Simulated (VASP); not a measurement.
Write the native input for VASP 6.6.1 that does the following.

```
Task                   : single point
Functional             : PBE
Potentials or basis    : VASP PAW PBE potentials, release 64 (Re)
Cutoff                 : 520 eV
k mesh                 : 15 × 15 × 1
Occupations            : fermi-dirac, width 0.03 eV
Spin                   : no spin polarisation
Dipole correction      : yes
Further INCAR settings : ALGO = Normal; EDIFF = 1e-06; NBANDS = 10; NELMDL = -8
```

The structure of Re lies in POSCAR:

```
Re
1.0
    2.7317066263      0.0000000000      0.0000000000
   -1.3658533132      2.3657273341      0.0000000000
    0.0000000000      0.0000000000     16.0000000000
Re
1
Direct
    0.0000000000      0.0000000000      0.5000000000
```

This cell differs from its parent crystal: plane stretched by 1.06.

These files were run (other wordings do the same):

INCAR

```
PREC = Accurate
ENCUT = 520
EDIFF = 1E-6
ISMEAR = -1
SIGMA = 0.03
LREAL = False
LASPH = True
NELM = 120
ALGO = Normal
ISIF = 2
LWAVE = False
LCHARG = True
LDIPOL = True
IDIPOL = 3
DIPOL = 0.5 0.5 0.500
GGA = PE
LELF = True
LVHAR = True
LVACPOTAV = True
NBANDS = 10
GGA_COMPAT = False
NELMDL = -8
```

KPOINTS

```
regular mesh
0
Gamma
  15 15 1
```

Potentials or basis: VASP PAW PBE potentials, release 64 (Re).

Run with:

```sh
$ cat potpaw_PBE.64/Re/POTCAR > POTCAR
$ mpirun -np 1 vasp_std > vasp.out
```

It gave:

- Band gap on the k mesh: zero (an odd number of electrons rules out a gap without spin polarisation)

Caveat: the cell differs from its parent crystal (plane stretched by 1.06); spin-orbit coupling is left out, which moves the levels of the heavy elements.

Run time: 36 s on 1 thread of Intel Xeon 8481C, with other jobs on the host, peak memory 0.21 GiB.
